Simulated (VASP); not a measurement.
# CoSi2 (Fm-3m) in VASP: further runs

CoSi2 is run at these levels: PBE; tasks: single point, relaxation of cell and atoms.

Everything below comes from runs of VASP 6.6.1. Logs are shortened: lines on timing, memory, paths and dates and some standing lists are left out, and cuts for length are marked.

### 1 The cell of the first run

The structure is cubic, space group Fm-3m (No. 225). The conventional cell has a = 5.360 Å, b = 5.360 Å, c = 5.360 Å, α = 90.00°, β = 90.00°, γ = 90.00°. Co (site symmetry m-3m) has 8 Si at 2.32 Å within 3.1 Å. Si (site symmetry -43m) has 4 Co at 2.32 Å and 6 Si at 2.68 Å within 3.1 Å.

### 2 Single point, PBE

INCAR

```
PREC = Accurate
ENCUT = 520
EDIFF = 1E-6
ISMEAR = 0
SIGMA = 0.15
LREAL = F
LASPH = T
NELM = 60
ALGO = Normal
ISIF = 2
LWAVE = F
LCHARG = F
GGA = PE
NBANDS = 16
```

KPOINTS

```
regular mesh
0
Gamma
  16 16 16
```

POSCAR

```
CoSi2
1.0
    0.0000000000      2.6799390597      2.6799390597
    2.6799390597      0.0000000000      2.6799390597
    2.6799390597      2.6799390597      0.0000000000
Co Si
1 2
Direct
    0.0000000000      0.0000000000      0.0000000000
    0.2500000000      0.2500000000      0.2500000000
    0.7500000000      0.7500000000      0.7500000000
```

Potentials or basis: VASP PAW PBE potentials, release 64 (Co, Si).

Command:

```sh
> cat potpaw_PBE.64/Co/POTCAR potpaw_PBE.64/Si/POTCAR > POTCAR
> mpirun -np 1 vasp_std > vasp.out
```

OUTCAR:

```text
PREC = Accurate
   ENCUT = 520
   EDIFF = 1E-6
   ISMEAR = 0
   LREAL = F
   LASPH = T
   NELM = 60
   ISIF = 2
   GGA = PE

 ion  position               nearest neighbor table
   1  0.000  0.000  0.000-   3 2.32   3 2.32   3 2.32   2 2.32   2 2.32   2 2.32   3 2.32   2 2.32

   2  0.250  0.250  0.250-   1 2.32   1 2.32   1 2.32   1 2.32   3 2.68   3 2.68   3 2.68   3 2.68
                             3 2.68   3 2.68
   3  0.750  0.750  0.750-   1 2.32   1 2.32   1 2.32   1 2.32   2 2.68   2 2.68   2 2.68   2 2.68
                             2 2.68   2 2.68

  LATTYP: Found a face centered cubic cell.
 ALAT       =     5.3598781194

  Lattice vectors:

 A1 = (   0.0000000000,   2.6799390597,   2.6799390597)
 A2 = (   2.6799390597,   0.0000000000,   2.6799390597)
 A3 = (   2.6799390597,   2.6799390597,   0.0000000000)

Analysis of symmetry for initial positions (statically):
=====================================================================
 Subroutine PRICEL returns:
 Original cell was already a primitive cell.

 Routine SETGRP: Setting up the symmetry group for a
 face centered cubic supercell.

 Subroutine GETGRP returns: Found 48 space group operations
 (whereof 48 operations were pure point group operations)
 out of a pool of 48 trial point group operations.

The static configuration has the point symmetry O_h .

Analysis of symmetry for dynamics (positions and initial velocities):
=====================================================================
 Subroutine PRICEL returns:
 Original cell was already a primitive cell.

 Routine SETGRP: Setting up the symmetry group for a
 face centered cubic supercell.

 Subroutine GETGRP returns: Found 48 space group operations
 (whereof 48 operations were pure point group operations)
 out of a pool of 48 trial point group operations.

The dynamic configuration has the point symmetry O_h .

 Subroutine INISYM returns: Found 48 space group operations
 (whereof 48 operations are pure point group operations),
 and found     1 'primitive' translations

----------------------------------------------------------------------------------------

                                     Primitive cell

  volume of cell :      38.4950

  direct lattice vectors                    reciprocal lattice vectors
     0.000000000  2.679939060  2.679939060    -0.186571407  0.186571407  0.186571407
     2.679939060  0.000000000  2.679939060     0.186571407 -0.186571407  0.186571407
     2.679939060  2.679939060  0.000000000     0.186571407  0.186571407 -0.186571407

  length of vectors
     3.790006165  3.790006165  3.790006165     0.323151155  0.323151155  0.323151155

  position of ions in fractional coordinates (direct lattice)
     0.000000000  0.000000000  0.000000000
     0.250000000  0.250000000  0.250000000
     0.750000000  0.750000000  0.750000000

  ion indices of the primitive-cell ions
   primitive index   ion index
                 1           1
                 2           2
                 3           3

----------------------------------------------------------------------------------------

 KPOINTS: regular mesh

Automatic generation of k-mesh.
 Grid dimensions read from file:
 generate k-points for:   16   16   16

 Generating k-lattice:

  Cartesian coordinates                     Fractional coordinates (reciprocal lattice)
    -0.011660713  0.011660713  0.011660713     0.062500000  0.000000000  0.000000000
     0.011660713 -0.011660713  0.011660713     0.000000000  0.062500000  0.000000000
     0.011660713  0.011660713 -0.011660713     0.000000000  0.000000000  0.062500000

  Length of vectors
     0.020196947  0.020196947  0.020196947

  Shift w.r.t. Gamma in fractional coordinates (k-lattice)
     0.000000000  0.000000000  0.000000000

 Subroutine IBZKPT returns following result:
 ===========================================

 Found    145 irreducible k-points:

 Following reciprocal coordinates:
            Coordinates               Weight
  0.000000  0.000000  0.000000      1.000000
  0.062500  0.000000  0.000000      8.000000
  0.125000  0.000000  0.000000      8.000000
  0.187500  0.000000  0.000000      8.000000
  0.250000  0.000000  0.000000      8.000000
  0.312500  0.000000  0.000000      8.000000
[... 16 lines left out ...]
 -0.125000  0.062500  0.000000     24.000000
 -0.062500  0.062500  0.000000     12.000000
 [... further k-points ...]
   k-points           NKPTS =    145   k-points in BZ     NKDIM =    145   number of bands    NBANDS=     16
   number of dos      NEDOS =    301   number of ions     NIONS =      3
   total plane-waves  NPLWV =  21952
   dimension x,y,z NGX =    28 NGY =   28 NGZ =   28
   dimension x,y,z NGXF=    56 NGYF=   56 NGZF=   56
   ions per type =               1   2
   NGX,Y,Z   is equivalent  to a cutoff of  12.28, 12.28, 12.28 a.u.
   NGXF,Y,Z  is equivalent  to a cutoff of  24.56, 24.56, 24.56 a.u.
 SYSTEM =  unknown system
   PREC   = accura    normal or accurate (medium, high low for compatibility)
   ISTART =      0    job   : 0-new  1-cont  2-samecut
   ICHARG =      2    charge: 1-file 2-atom 10-const
   ISPIN  =      1    spin polarized calculation?
   LNONCOLLINEAR =      F non collinear calculations
   LSORBIT =      F    spin-orbit coupling
   LASPH  =      T    aspherical Exc in radial PAW
   ENCUT  =  520.0 eV  38.22 Ry    6.18 a.u.   7.05  7.05  7.05*2*pi/ulx,y,z
   NELM   =     60;   NELMIN=  2; NELMDL= -5     # of ELM steps
   EDIFF  = 0.1E-05   stopping-criterion for ELM
   LREAL  =      F    real-space projection
   EDIFFG = 0.1E-04   stopping-criterion for IOM
   NSW    =      0    number of steps for IOM
   IBRION =     -1    ionic relax: 0-MD 1-quasi-New 2-CG
   NFREE  =      0    steps in history (QN), initial steepest desc. (CG)
   ISIF   =      2    stress and relaxation
   ISYM   =      2    0-nonsym 1-usesym 2-fastsym
   POTIM  = 0.5000    time-step for ionic-motion
   TEBEG  =    0.0;   TEEND  =   0.0 temperature during run
   PSTRESS=    0.0 pullay stress
   NELECT =      17.0000    total number of electrons
   NUPDOWN=      -1.0000    fix difference up-down
   EMIN   =  10.00;   EMAX   =-10.00  energy-range for DOS
   EFERMI =   0.00;   METHOD = LEGACY
   ISMEAR =     0;   SIGMA  =   0.15  broadening in eV -4-tet -1-fermi 0-gaus
   EFERMI_NEDOS =   21; number of points for ismear=-14 and -15
   IALGO  =     38    algorithm
   IMIX   =      4    mixing-type and parameters
     AMIX     =   0.40;   BMIX     =  1.00
     AMIX_MAG =   1.60;   BMIX_MAG =  1.00
  volume/ion in A,a.u.               =      12.83        86.59
  Fermi-wavevector in a.u.,A,eV,Ry     =   1.246684  2.355890 21.146444  1.554220
  Thomas-Fermi vector in A             =   2.380850
   LORBIT       =      0    0 simple, 1 ext, 2 COOP (PROOUT), +10 PAW based schemes
   GGA     = PE    functional components
   LHFCALC =     F    Hartree Fock is set to
   AEXX    =    0.0000 exact exchange contribution
   IVDW    =     0    specifies the selected vdW correction
   LEPSILON=     F    determine dielectric tensor
   LRPA    =     F    only Hartree local field effects (RPA)
 non-spin polarized calculation
 Gauss-broadening in eV      SIGMA  =   0.15
  energy-cutoff  :      520.00
  volume of cell :       38.50
 maximum number of plane-waves:      1056
   NGX = 15   NGY = 15   NGZ = 15

 number of electron      16.9999995 magnetization

 Free energy of the ion-electron system (eV)
  ---------------------------------------------------
  ext. energy  EPLUGINS =         0.00000000
  ---------------------------------------------------
  free energy    TOTEN  =       -19.30008540 eV

  energy without entropy =      -19.28840739  energy(sigma->0) =      -19.29424640

 E-fermi :  10.0497     XC(G=0): -11.7364

 val. band max:       10.0438085948   @ k =  -0.3750   0.1250   0.0000
 cond. band min:      10.0571842699   @ k =  -0.1250   0.1250   0.0000
 fundamental gap:      0.0133756752
 Fermi energy:        10.0497242321

 k-point     1 :       0.0000    0.0000    0.0000
  band No.  band energies     occupation
      1      -3.0443      2.00000
      2       5.9961      2.00000
      3       5.9961      2.00000
      4       5.9961      2.00000
      5       8.1640      2.00000
      6       8.1640      2.00000
[... 8 lines left out ...]
     15      15.7216      0.00000
     16      15.7216      0.00000

 k-point     2 :       0.0625    0.0000    0.0000
  band No.  band energies     occupation
      1      -2.9851      2.00000
      2       5.8453      2.00000
      3       6.0175      2.00000
      4       6.0175      2.00000
      5       8.1456      2.00000
      6       8.1456      2.00000
[... 8 lines left out ...]
     15      15.5063      0.00000
     16      15.6093      0.00000

 k-point     3 :       0.1250    0.0000    0.0000
  band No.  band energies     occupation
      1      -2.8079      2.00000
      2       5.4270      2.00000
      3       6.0786      2.00000
      4       6.0786      2.00000
      5       8.0989      2.00000
      6       8.0989      2.00000
[... 8 lines left out ...]
     15      15.3192      0.00000
     16      15.7135      0.00000

 k-point     4 :       0.1875    0.0000    0.0000
  band No.  band energies     occupation
      1      -2.5147      2.00000
      2       4.8081      2.00000
      3       6.1703      2.00000
      4       6.1703      2.00000
      5       8.0468      2.00000
      6       8.0468      2.00000
[... 8 lines left out ...]
     15      15.8678      0.00000
     16      16.6672      0.00000
[... 324 lines left out ...]
 k-point    22 :      -0.1875    0.0625    0.0000
  band No.  band energies     occupation
      1      -2.3399      2.00000
      2       4.5516      2.00000
      3       6.0662      2.00000
      4       6.3028      2.00000
      5       7.8837      2.00000
      6       8.1448      2.00000
[... 8 lines left out ...]
     15      16.3423      0.00000
     16      17.5361      0.00000

 k-point    23 :      -0.1250    0.0625    0.0000
  band No.  band energies     occupation
      1      -2.6707      2.00000
      2       5.1903      2.00000
      3       6.0134      2.00000
      4       6.1782      2.00000
      5       7.9746      2.00000
      6       8.1526      2.00000
[... 8 lines left out ...]
     15      15.9026      0.00000
     16      16.4954      0.00000

 k-point    24 :      -0.0625    0.0625    0.0000
  band No.  band energies     occupation
      1      -2.8865      2.00000
      2       5.6394      2.00000
      3       5.9955      2.00000
      4       6.0787      2.00000
      5       8.0711      2.00000
      6       8.1616      2.00000
[... 8 lines left out ...]
     15      15.3460      0.00000
     16      15.9175      0.00000

 [... further k-points ...]
[... 5 lines left out ...]
  --------------------------------------------------------------------------------------
  -------------------------------------------------------------------------------------
  Total       -0.0542674     -0.0542674     -0.0542674     -0.0000000      0.0000000      0.0000000
  in kB       -2.2586272     -2.2586272     -2.2586272     -0.0000000      0.0000000      0.0000000
  external PRESSURE =      -2.2586272 kB  Pullay stress =       0.0000000 kB

 VOLUME and BASIS-vectors are now :
 -----------------------------------------------------------------------------
  energy-cutoff  :      520.00
  volume of cell :       38.50
      direct lattice vectors                 reciprocal lattice vectors
     0.000000000  2.679939060  2.679939060    -0.186571407  0.186571407  0.186571407
     2.679939060  0.000000000  2.679939060     0.186571407 -0.186571407  0.186571407
     2.679939060  2.679939060  0.000000000     0.186571407  0.186571407 -0.186571407

 POSITION                                       TOTAL-FORCE (eV/Angst)
 -----------------------------------------------------------------------------------
      0.00000      0.00000      0.00000         0.000000      0.000000      0.000000
      1.33997      1.33997      1.33997         0.000000      0.000000      0.000000
      4.01991      4.01991      4.01991        -0.000000     -0.000000     -0.000000
 -----------------------------------------------------------------------------------
    total drift:                               -0.000000     -0.000000      0.000000

  FREE ENERGIE OF THE ION-ELECTRON SYSTEM (eV)
  ---------------------------------------------------
  free  energy   TOTEN  =       -19.3000854012 eV

  energy  without entropy=      -19.2884073926  energy(sigma->0) =      -19.29424640
```

Run time: 73 s. Hardware: 1 thread of Intel Xeon Platinum 8259CL at 2.50GHz (Skylake/Cascade Lake), shared host; peak memory 0.22 GiB.

What came out:

- Free energy: -19.3001 eV
- Pressure: -0.2 GPa
- Band gap on the k mesh: zero (an odd number of electrons rules out a gap without spin polarisation)

Caveat: the run has no spin polarisation.

### 3 Single point, PBE

This run uses another cell than the first one: it holds 12 atoms, not 3.

INCAR

```
SYSTEM = CoSi2
PREC     = Accurate       ! precision mode
ENCUT    = 520            ! plane-wave cutoff, eV
EDIFF    = 1E-7           ! SCF threshold, eV
ISMEAR   = 0              ! smearing method
SIGMA    = 0.15           ! smearing width, eV
LREAL    = .FALSE.        ! projectors in reciprocal space
LASPH    = .TRUE.         ! aspherical terms in the spheres
NELM     = 100            ! most SCF steps
ALGO     = Normal         ! electronic algorithm
ISIF     = 2              ! what is computed and relaxed
LWAVE    = .FALSE.        ! write WAVECAR
LCHARG   = .FALSE.        ! write CHGCAR
GGA      = PE             ! functional
NBANDS   = 46             ! bands
```

KPOINTS

```
regular mesh
0
G
  10 10 10
  0 0 0
```

POSCAR

```
CoSi2
1.0
    5.3598781194      0.0000000000      0.0000000000
    0.0000000000     -5.3598781194      0.0000000000
    0.0000000000      0.0000000000     -5.3598781194
Co Si
4 8
Direct
    0.5000000000      0.5000000000      1.0000000000
    0.0000000000      0.0000000000      1.0000000000
    0.0000000000      0.5000000000      0.5000000000
    0.5000000000      0.0000000000      0.5000000000
    0.2500000000      0.2500000000      0.2500000000
    0.7500000000      0.7500000000      0.2500000000
    0.7500000000      0.2500000000      0.7500000000
    0.2500000000      0.7500000000      0.7500000000
    0.7500000000      0.7500000000      0.7500000000
    0.2500000000      0.2500000000      0.7500000000
    0.2500000000      0.7500000000      0.2500000000
    0.7500000000      0.2500000000      0.2500000000
```

Potentials or basis: VASP PAW PBE potentials, release 64 (Co, Si).

Command:

```sh
> cat potpaw_PBE.64/Co/POTCAR potpaw_PBE.64/Si/POTCAR > POTCAR
> mpirun -np 1 vasp_std > vasp.out
```

OUTCAR:

```text
SYSTEM = CoSi2
   PREC = Accurate
   ENCUT = 520
   EDIFF = 1E-7
   ISMEAR = 0
   LREAL = .FALSE.
   LASPH = .TRUE.
   NELM = 100
   ISIF = 2
   GGA = PE

 ion  position               nearest neighbor table
   1  0.500  0.500  0.000-   5 2.32   6 2.32   7 2.32   8 2.32   9 2.32  10 2.32  11 2.32  12 2.32

   2  0.000  0.000  0.000-   5 2.32   6 2.32   7 2.32   8 2.32   9 2.32  10 2.32  11 2.32  12 2.32

   3  0.000  0.500  0.500-   5 2.32   6 2.32   7 2.32   8 2.32   9 2.32  10 2.32  11 2.32  12 2.32
[... 5 lines left out ...]
   6  0.750  0.750  0.250-   1 2.32   2 2.32   3 2.32   4 2.32   9 2.68  11 2.68  12 2.68   9 2.68
                            12 2.68  11 2.68
   7  0.750  0.250  0.750-   1 2.32   2 2.32   3 2.32   4 2.32   9 2.68  10 2.68  12 2.68  12 2.68
                             9 2.68  10 2.68
   8  0.250  0.750  0.750-   1 2.32   2 2.32   3 2.32   4 2.32   9 2.68  10 2.68  11 2.68  11 2.68
                            10 2.68   9 2.68
   9  0.750  0.750  0.750-   1 2.32   2 2.32   3 2.32   4 2.32   6 2.68   7 2.68   8 2.68   6 2.68
                             7 2.68   8 2.68
  10  0.250  0.250  0.750-   1 2.32   2 2.32   3 2.32   4 2.32   5 2.68   7 2.68   8 2.68   5 2.68
[... 221 lines left out ...]
      1      -3.0442      2.00000
      2       1.0175      2.00000
      3       1.0175      2.00000
      4       1.0175      2.00000
      5       2.8870      2.00000
      6       2.8870      2.00000
[... 1165 lines left out ...]
     45      14.4383      0.00000
     46      15.4596      0.00000

 [... further k-points ...]
[... 5 lines left out ...]
  --------------------------------------------------------------------------------------
  -------------------------------------------------------------------------------------
  Total       -0.1498862     -0.1498862     -0.1498862      0.0000000      0.0000000      0.0000000
  in kB       -1.5595796     -1.5595796     -1.5595796      0.0000000      0.0000000      0.0000000
  external PRESSURE =      -1.5595796 kB  Pullay stress =       0.0000000 kB

 VOLUME and BASIS-vectors are now :
 -----------------------------------------------------------------------------
  energy-cutoff  :      520.00
  volume of cell :      153.98
      direct lattice vectors                 reciprocal lattice vectors
     5.359878119  0.000000000  0.000000000     0.186571407  0.000000000  0.000000000
     0.000000000 -5.359878119  0.000000000     0.000000000 -0.186571407  0.000000000
     0.000000000  0.000000000 -5.359878119     0.000000000  0.000000000 -0.186571407

 POSITION                                       TOTAL-FORCE (eV/Angst)
 -----------------------------------------------------------------------------------
      2.67994     -2.67994      0.00000        -0.000000      0.000000     -0.000000
      0.00000      0.00000      0.00000         0.000000     -0.000000      0.000000
      0.00000     -2.67994     -2.67994        -0.000000      0.000000      0.000000
      2.67994      0.00000     -2.67994         0.000000     -0.000000     -0.000000
      1.33997     -1.33997     -1.33997         0.000000      0.000000      0.000000
      4.01991     -4.01991     -1.33997         0.000000      0.000000      0.000000
      4.01991     -1.33997     -4.01991         0.000000      0.000000     -0.000000
      1.33997     -4.01991     -4.01991         0.000000      0.000000     -0.000000
      4.01991     -4.01991     -4.01991        -0.000000      0.000000     -0.000000
      1.33997     -1.33997     -4.01991         0.000000      0.000000     -0.000000
      1.33997     -4.01991     -1.33997         0.000000      0.000000     -0.000000
      4.01991     -1.33997     -1.33997         0.000000      0.000000     -0.000000
 -----------------------------------------------------------------------------------
    total drift:                               -0.000000      0.000000      0.000000

  FREE ENERGIE OF THE ION-ELECTRON SYSTEM (eV)
  ---------------------------------------------------
  free  energy   TOTEN  =       -77.2026171337 eV

  energy  without entropy=      -77.1571124548  energy(sigma->0) =      -77.17986479
```

stdout:

```text
POSCAR found type information on POSCAR CoSi
 POSCAR found :  2 types and      12 ions
 scaLAPACK will be used
 LDA part: xc-table for (Slater+PW92), standard interpolation
 POSCAR, INCAR and KPOINTS ok, starting setup
 FFT: planning ... GRIDC
 FFT: planning ... GRID_SOFT
 FFT: planning ... GRID
 WAVECAR not read
 entering main loop
```

It took 6.2 min on 1 thread of Intel Xeon Platinum 8259CL at 2.50GHz (Skylake/Cascade Lake), shared host; peak memory 0.44 GiB.

Results:

```yaml
Free_energy: -77.2026 eV
Pressure: -0.2 GPa
Band_gap_on_the_k_mesh: zero (bands 34 and 35 overlap by 1.44 eV)
```

Caveat: the run has no spin polarisation. Spin polarisation is off, so any magnetic state and its effect on volume and gap are missing.

(Part 1 of 2 ends here.)

The gap in the log of VASP goes by the Fermi energy; the results here count the filled bands.